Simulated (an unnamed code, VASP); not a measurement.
## OsPd4 in VASP and in the unnamed code

INCAR

```
ALGO     = Normal         # electronic algorithm
EDIFF    = 1E-7           # SCF threshold, eV
EDIFFG   = -0.04          # ionic threshold
ENCUT    = 600            # plane-wave cutoff, eV
GGA      = PE             # functional
GGA_COMPAT= False        
IBRION   = 2              # ionic algorithm
ISIF     = 3              # what is computed and relaxed
ISMEAR   = 0              # smearing method
LASPH    = True           # aspherical terms in the spheres
LCHARG   = False          # write CHGCAR
LREAL    = False          # projectors in reciprocal space
LWAVE    = False          # write WAVECAR
NELM     = 120            # most SCF steps
NELMIN   = 4            
NSW      = 90             # ionic steps
PREC     = Accurate       # precision mode
SIGMA    = 0.1            # smearing width, eV
```

The input KPOINTS:

```
k-points
0
Gamma
  4 4 4
```

POSCAR

```
OsPd4
1.0
    4.3280711600      0.0000000000      0.0000000000
    0.0000000000      4.3280711600      0.0000000000
    0.0000000000      0.0000000000      4.3280711600
Pd Os
4 1
Direct
    0.2500000000      0.2500000000      0.2500000000
    0.7500000000      0.7500000000      0.2500000000
    0.2500000000      0.7500000000      0.7500000000
    0.7500000000      0.2500000000      0.7500000000
    0.0000000000      0.0000000000      0.0000000000
```

Input for the unnamed code:

```yaml
crystal:
  lattice:
    - [4.32807116, 0.0, 0.0]
    - [0.0, 4.32807116, 0.0]
    - [0.0, 0.0, 4.32807116]
  atoms:
    - { symbol: Pd, position: [0.25, 0.25, 0.25] }
    - { symbol: Pd, position: [0.75, 0.75, 0.25] }
    - { symbol: Pd, position: [0.25, 0.75, 0.75] }
    - { symbol: Pd, position: [0.75, 0.25, 0.75] }
    - { symbol: Os, position: [0.0, 0.0, 0.0] }
basis:
  ecutwfc: 420
kpoints:
  mp_grid: { grid: [4, 4, 4] }
hamiltonian:
  xc: pbe
scf:
  occupations: { method: gaussian, width: 0.1 }
  lower_state_search: "off"
output:
  forces: true
  stress: true
  eigenvalues: true
relax:
  adjacent_minimum: "off"
  f_tol: 0.04
  max_steps: 70
  cell: { stress_tol: 0.4 }
```

Change from the starting cell: species swapped into the SnI4 type (P-43m, No. 215).

Alike in both runs: task relaxation of cell and atoms; functional PBE; k mesh 4 × 4 × 4; occupations gaussian, width 0.1 eV; no spin polarisation.

```csv
,VASP,unnamed code
version,VASP 6.6.1,unnamed code
potentials or method,"VASP PAW PBE potentials, release 64 (Pd, Os), cutoff 600 eV","scalar-relativistic, plane waves, PAW"
valence electrons in the cell,48,88
```

The unnamed code gave:

```
gap on the k mesh at the Fermi level, each at its own relaxed structure (eV) : none
relaxed volume (Å³/atom)                                                     : 19.15
relaxed length of the cell vector where the two differ most in proportion (Å)              : 4.575
```

Q: Which values does VASP return?

A: gap on the k mesh at the Fermi level, each at its own relaxed structure (eV): none; relaxed volume (Å³/atom): 19.03; relaxed length of the cell vector where the two differ most in proportion (Å): 4.565.

A gap of «none» marks a metal or a gap that the smearing closes. VASP's potentials hold 48 valence electrons a cell and the unnamed code's 88, so a difference there can come from the potentials and not from the codes.

The k mesh is coarse, so the values compare programs but aren't converged. Neither program's run includes spin-orbit coupling. Noted on VASP's run: the volume moved by over 15 %.

Run times:

|  | VASP | unnamed code |
| --- | --- | --- |
| wall time | not given | 32 s |
| run on | 1 core | 1 thread |
| processor | Intel Xeon 8259CL | Arm Neoverse V1 |
| launch command | `mpirun -np 1 vasp_std > vasp.out` | `dft run input.yaml --threads 1 --pin off --max-ram 2560MiB --backend cpu --events-out ev --progress --plain --runs-dir out` |

Each run was timed once on a shared host, so it is rough. The unnamed code's time covers its whole relaxation, of 7 steps. The unnamed code was a development build. These times show the scale of the cost.
